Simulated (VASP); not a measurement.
# Tl3ICl2 (P-3m1) in VASP: further runs, part 2 of 2

VASP 6.6.1.

### Step 5. Single point, PBE

This run uses another cell than the first one, of 38.00 Å³/atom.

File INCAR:

```
PREC     = Accurate       # precision mode
ENCUT    = 520            # plane-wave cutoff, eV
EDIFF    = 1E-6           # SCF threshold, eV
ISMEAR   = 0              # smearing method
SIGMA    = 0.01           # smearing width, eV
LREAL    = False          # projectors in reciprocal space
LASPH    = True           # aspherical terms in the spheres
NELM     = 80             # most SCF steps
ALGO     = Normal         # electronic algorithm
ISIF     = 2              # what is computed and relaxed
LWAVE    = False          # write WAVECAR
LCHARG   = False          # write CHGCAR
GGA      = PE             # functional
NBANDS   = 39             # bands
```

File KPOINTS:

```
Automatic mesh
0
Gamma
  6 6 4
```

File POSCAR:

```
Tl3ICl2
1.0
    4.7514184221      0.0000000000      0.0000000000
   -2.3757092111      4.1148490575      0.0000000000
    0.0000000000      0.0000000000     11.6623478120
Tl I Cl
3 1 2
Direct
    0.3333333333      0.6666666667      0.3097788193
    0.6666666667      0.3333333333      0.6902211807
    0.0000000000      0.0000000000      0.0000000000
    0.0000000000      0.0000000000      0.5000000000
    0.3333333333      0.6666666667      0.8443814935
    0.6666666667      0.3333333333      0.1556185065
```

Potentials or basis: VASP PAW PBE potentials, release 64 (Tl_d, I, Cl).

The run is started by

```bash
> cat potpaw_PBE.64/Tl_d/POTCAR potpaw_PBE.64/I/POTCAR potpaw_PBE.64/Cl/POTCAR > POTCAR
> mpirun -np 1 vasp_std > vasp.out
```

OUTCAR:

```text
PREC = Accurate
   ENCUT = 520
   EDIFF = 1E-6
   ISMEAR = 0
   LREAL = False
   LASPH = True
   NELM = 80
   ISIF = 2
   GGA = PE

 ion  position               nearest neighbor table
   1  0.333  0.667  0.310-   6 3.28   6 3.28   6 3.28   4 3.53   4 3.53   4 3.53
   2  0.667  0.333  0.690-   5 3.28   5 3.28   5 3.28   4 3.53   4 3.53   4 3.53
   3  0.000  0.000  0.000-   5 3.29   6 3.29   5 3.29   6 3.29   6 3.29   5 3.29
   4  0.000  0.000  0.500-   1 3.53   2 3.53   1 3.53   2 3.53   2 3.53   1 3.53
   5  0.333  0.667  0.844-   2 3.28   2 3.28   2 3.28   3 3.29   3 3.29   3 3.29
   6  0.667  0.333  0.156-   1 3.28   1 3.28   1 3.28   3 3.29   3 3.29   3 3.29

  LATTYP: Found a hexagonal cell.
 ALAT       =     4.7514184221
 C/A-ratio  =     2.4544981679

  Lattice vectors:

 A1 = (   4.7514184221,   0.0000000000,   0.0000000000)
 A2 = (  -2.3757092111,   4.1148490575,   0.0000000000)
 A3 = (   0.0000000000,   0.0000000000,  11.6623478120)

Analysis of symmetry for initial positions (statically):
=====================================================================
 Subroutine PRICEL returns:
 Original cell was already a primitive cell.

 Routine SETGRP: Setting up the symmetry group for a
 hexagonal supercell.

 Subroutine GETGRP returns: Found 12 space group operations
 (whereof 12 operations were pure point group operations)
 out of a pool of 24 trial point group operations.

The static configuration has the point symmetry D_3d.

Analysis of symmetry for dynamics (positions and initial velocities):
=====================================================================
 Subroutine PRICEL returns:
 Original cell was already a primitive cell.

 Routine SETGRP: Setting up the symmetry group for a
 hexagonal supercell.

 Subroutine GETGRP returns: Found 12 space group operations
 (whereof 12 operations were pure point group operations)
[... 129 lines left out ...]
     AMIX_MAG =   1.60;   BMIX_MAG =  1.00
  volume/ion in A,a.u.               =      38.00       256.45
  Fermi-wavevector in a.u.,A,eV,Ry     =   1.049069  1.982454 14.973844  1.100546
  Thomas-Fermi vector in A             =   2.184017
   LORBIT       =      0    0 simple, 1 ext, 2 COOP (PROOUT), +10 PAW based schemes
   GGA     = PE    functional components
   LHFCALC =     F    Hartree Fock is set to
   AEXX    =    0.0000 exact exchange contribution
   IVDW    =     0    specifies the selected vdW correction
   LEPSILON=     F    determine dielectric tensor
   LRPA    =     F    only Hartree local field effects (RPA)
 non-spin polarized calculation
 Gauss-broadening in eV      SIGMA  =   0.01
  energy-cutoff  :      520.00
  volume of cell :      228.01
 maximum number of plane-waves:      6189
   NGX = 17   NGY = 17   NGZ = 43

 number of electron      60.0000004 magnetization

 Free energy of the ion-electron system (eV)
  ---------------------------------------------------
  ext. energy  EPLUGINS =         0.00000000
  ---------------------------------------------------
  free energy    TOTEN  =       -17.29149365 eV

  energy without entropy =      -17.29149365  energy(sigma->0) =      -17.29149365

 E-fermi :   1.6373     XC(G=0):  -7.9276

 val. band max:        1.5830877833   @ k =   0.0000   0.0000   0.5000
 cond. band min:       3.8648004568   @ k =   0.5000   0.0000   0.5000
 fundamental gap:      2.2817126735
 Fermi energy:         1.6373030542

 k-point     1 :       0.0000    0.0000    0.0000
  band No.  band energies     occupation
      1     -12.1642      2.00000
      2     -12.0890      2.00000
      3      -9.7930      2.00000
      4      -8.4224      2.00000
      5      -8.4224      2.00000
      6      -8.4220      2.00000
[... 997 lines left out ...]
     38       6.8828      0.00000
     39       6.8828      0.00000

------------------------ aborting loop because EDIFF is reached ----------------------------------------

  FORCE on cell =-STRESS in cart. coord.  units (eV):
  Direction    XX          YY          ZZ          XY          YZ          ZX
  --------------------------------------------------------------------------------------
  -------------------------------------------------------------------------------------
  Total       -0.0725529     -0.0725529     -0.0705359      0.0000000      0.0000000      0.0000000
  in kB       -0.5098028     -0.5098028     -0.4956300      0.0000000      0.0000000      0.0000000
  external PRESSURE =      -0.5050786 kB  Pullay stress =       0.0000000 kB

 VOLUME and BASIS-vectors are now :
 -----------------------------------------------------------------------------
  energy-cutoff  :      520.00
  volume of cell :      228.01
      direct lattice vectors                 reciprocal lattice vectors
     4.751418422  0.000000000  0.000000000     0.210463468  0.121511140  0.000000000
    -2.375709211  4.114849057  0.000000000     0.000000000  0.243022280  0.000000000
     0.000000000  0.000000000 11.662347812     0.000000000  0.000000000  0.085746028

 POSITION                                       TOTAL-FORCE (eV/Angst)
 -----------------------------------------------------------------------------------
     -0.00000      2.74323      3.61275         0.000000      0.000000     -0.000230
      2.37571      1.37162      8.04960         0.000000     -0.000000      0.000230
      0.00000      0.00000      0.00000         0.000000      0.000000      0.000000
      0.00000      0.00000      5.83117         0.000000      0.000000      0.000000
     -0.00000      2.74323      9.84747        -0.000000     -0.000000     -0.000326
      2.37571      1.37162      1.81488         0.000000      0.000000      0.000326
 -----------------------------------------------------------------------------------
    total drift:                               -0.000000     -0.000000      0.000000

  FREE ENERGIE OF THE ION-ELECTRON SYSTEM (eV)
  ---------------------------------------------------
  free  energy   TOTEN  =       -17.2914936471 eV

  energy  without entropy=      -17.2914936471  energy(sigma->0) =      -17.29149365
```

stdout:

```text
POSCAR found type information on POSCAR TlI Cl
 POSCAR found :  3 types and       6 ions
 scaLAPACK will be used
 LDA part: xc-table for (Slater+PW92), standard interpolation
 POSCAR, INCAR and KPOINTS ok, starting setup
 FFT: planning ... GRIDC
 FFT: planning ... GRID_SOFT
 FFT: planning ... GRID
 WAVECAR not read
 entering main loop
```

It took 3.2 min on 1 thread of Oxide Virtual Turin-like, shared host; peak memory 0.41 GiB.

Results:

- Free energy: -17.2915 eV
- Pressure: -0.1 GPa
- Band gap on the k mesh: 2.28 eV (least direct gap 2.35 eV)

Levels at points of the mesh, in eV from the valence-band top:
| k point | band 28 | band 29 | band 30 | band 31 | band 32 | band 33 |
| --- | --- | --- | --- | --- | --- | --- |
| (0.00, 0.00, 0.00) | -0.71 | -0.71 | -0.26 | 2.99 | 3.21 | 4.56 |
| (0.50, 0.00, 0.00) | -1.06 | -0.81 | -0.53 | 2.94 | 3.03 | 4.04 |
| (0.00, 0.00, 0.50) | -0.71 | -0.71 | 0.00 | 2.35 | 4.21 | 4.21 |
| (0.50, 0.00, 0.50) | -1.30 | -1.04 | -0.15 | 2.28 | 3.93 | 4.21 |

Caveat: spin-orbit coupling is left out, which moves the levels of the heavy elements. A k mesh can miss the band edges.

### Step 6. Overview

| cell | k mesh | smearing | gap on the mesh (eV) | pressure (GPa) |
| --- | --- | --- | --- | --- |
| a = 5.239, b = 5.239, c = 8.919 Å, angles 90.0, 90.0, 120.0°, 6 atoms, atomic positions A | 3 × 3 × 2 | gaussian 0.15 eV | 2.41 | 0.0 |
| a = 4.751, b = 4.751, c = 11.666 Å, angles 90.0, 90.0, 120.0°, 6 atoms, atomic positions B | 6 × 6 × 4 | gaussian 0.02 eV | 2.28 | -0.1 |
| a = 4.752, b = 4.752, c = 11.663 Å, angles 90.0, 90.0, 120.0°, 6 atoms, atomic positions C | 6 × 6 × 4 | gaussian 0.02 eV | 2.28 | -0.1 |
| a = 4.751, b = 4.751, c = 11.662 Å, angles 90.0, 90.0, 120.0°, 6 atoms, atomic positions D | 6 × 6 × 4 | gaussian 0.01 eV | 2.28 | -0.1 |

Alike in all rows: task single point; level PBE; potentials or basis VASP PAW PBE potentials, release 64 (Tl_d, I, Cl); no spin polarisation; cutoff (eV) 520.

Caveats: some runs use coarse meshes; spin-orbit coupling is left out, which moves the levels of the heavy elements.

Absolute energies hang on the potentials; compare differences alone.
